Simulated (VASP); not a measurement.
Crystal: Ag.

```
Ag
1.0
     4.69150    0.73642    2.02740
    -1.63101    0.97969    2.07480
     0.05496   -1.72002    2.01020
Ag
2
Direct
  0.96090 0.91274 0.07129
  0.52329 0.51945 0.99300
```

| Quantity | Value |
| --- | --- |
| Program | VASP 6.6.1 |
| Task | relaxation of the atoms |
| Functional | r2SCAN |
| Potentials or basis | VASP PAW PBE potentials, release 64 (Ag) |
| Cutoff | 520 eV |
| k mesh | 4 × 7 × 7 |
| Occupations | fermi-dirac, width 0.1 eV |
| Spin | no spin polarisation |

At the start: pressure 16.2 GPa; volume 17.03 Å³/atom.

Problem. Where does the relaxation end?

Solution. Over 33 steps the energy falls by 235.3 meV/atom at a fixed cell; space group P-1 (No. 2, to 0.1 Å) before and after.

The path:
| step | energy change (eV) | largest force (eV/Å) | pressure (GPa) |
| --- | --- | --- | --- |
| 1 | 0.0000 | 3.2858 | 16.24 |
| 2 | -0.4629 | 0.0739 | 7.75 |
| 3 | -0.4629 | 0.0735 | 7.76 |
| 4 | -0.4634 | 0.0679 | 7.75 |
| 5 | -0.4647 | 0.0537 | 7.72 |
| 6 | -0.4665 | 0.0331 | 7.71 |
| 7 | -0.4667 | 0.0409 | 7.74 |
| 8 | -0.4671 | 0.0267 | 7.70 |
| 9 | -0.4674 | 0.0281 | 7.70 |
| 10 | -0.4679 | 0.0731 | 7.69 |
| 11 | -0.4677 | 0.1727 | 7.69 |
| 12 | -0.4680 | 0.1164 | 7.69 |
| 13 | -0.4681 | 0.1170 | 7.69 |
| 14 | -0.4682 | 0.1152 | 7.69 |
| 15 | -0.4683 | 0.1137 | 7.69 |
| 16 | -0.4687 | 0.1112 | 7.68 |
| 17 | -0.4692 | 0.1037 | 7.68 |
| 18 | -0.4699 | 0.0827 | 7.69 |
| 19 | -0.4699 | 0.0775 | 7.69 |
| 20 | -0.4701 | 0.0532 | 7.69 |
| 21 | -0.4704 | 0.0208 | 7.70 |
| 22 | -0.4704 | 0.0213 | 7.70 |
| 23 | -0.4704 | 0.0236 | 7.70 |
| 24 | -0.4705 | 0.0152 | 7.69 |
| 25 | -0.4706 | 0.0107 | 7.69 |
| 26 | -0.4706 | 0.0174 | 7.67 |
| 27 | -0.4706 | 0.0113 | 7.68 |
| 28 | -0.4706 | 0.0128 | 7.68 |
| 29 | -0.4706 | 0.0122 | 7.68 |
| 30 | -0.4706 | 0.0120 | 7.68 |
| 31 | -0.4706 | 0.0112 | 7.68 |
| 32 | -0.4707 | 0.0122 | 7.68 |
| 33 | -0.4707 | 0.0091 | 7.68 |

Final structure:
```
Ag
1.0
     4.69150    0.73642    2.02740
    -1.63101    0.97969    2.07480
     0.05496   -1.72002    2.01020
Ag
2
Direct
  0.99805 0.90285 0.05971
  0.48615 0.52933 0.00458
```

Caveat: the k points lie up to 0.38 Å⁻¹ apart, too coarse for converged energies and pressures of a metal; the PAW data sets were made with another functional, which shifts forces and pressure a little.

The r2SCAN relaxation behind this (2 atoms in its input) needed 40 min of wall time on one MPI rank of Intel Xeon Platinum 8259CL (Skylake/Cascade Lake). Launch command: `mpirun -np 1 vasp_std > vasp.out`. The host was shared, so the time is rough.
